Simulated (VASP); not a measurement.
Wanted: the native input for a VASP 6.6.1 run.

* Task: single point
* Functional: LDA
* Potentials or basis: VASP PAW LDA potentials, release 64 (Al, N)
* Cutoff: 600 eV
* k mesh: 12 × 12 × 12
* Occupations: fermi-dirac, width 0.01 eV
* Spin: no spin polarisation
* Dipole correction: no
* Further INCAR settings: ALGO = Normal; EDIFF = 1e-06; NBANDS = 11

The structure of AlN lies in POSCAR:

```
AlN
1.0
   -0.0395600000      1.9582200000      1.9582200000
    1.9582200000     -0.0395600000      1.9582200000
    1.9582200000      1.9582200000     -0.0395600000
Al N
1 1
Direct
    0.0000000000      0.0000000000      0.0000000000
    0.5000000000      0.5000000000      0.5000000000
```

This cell differs from its parent crystal: equal xy, yz and zx shear strains of -2 %.

These files were run (other wordings do the same):

INCAR

```
PREC = Accurate ; ENCUT = 600
EDIFF = 1E-6 ; ISMEAR = -1
SIGMA = 0.01 ; LREAL = F
LASPH = T ; NELM = 120
ALGO = Normal ; ISIF = 2
LWAVE = F ; LCHARG = T
LELF = T ; LVHAR = T
NBANDS = 11 ; GGA_COMPAT = F
```

KPOINTS

```
Automatic mesh
0
Gamma
  12 12 12
```

Potentials or basis: VASP PAW LDA potentials, release 64 (Al, N).

Launch:

```console
$ cat potpaw_LDA.64/Al/POTCAR potpaw_LDA.64/N/POTCAR > POTCAR
$ mpirun -np 1 vasp_std > vasp.out
```

It gave:

The pressure is 13.3 GPa and the band gap on the k mesh is 4.46 eV (least direct gap 6.42 eV).

Caveat: the cell differs from its parent crystal (equal xy, yz and zx shear strains of -2 %); the cell stands under pressure.

It took 45 s on 1 thread of Intel Xeon 8259CL, on a shared host, peak memory 0.15 GiB.
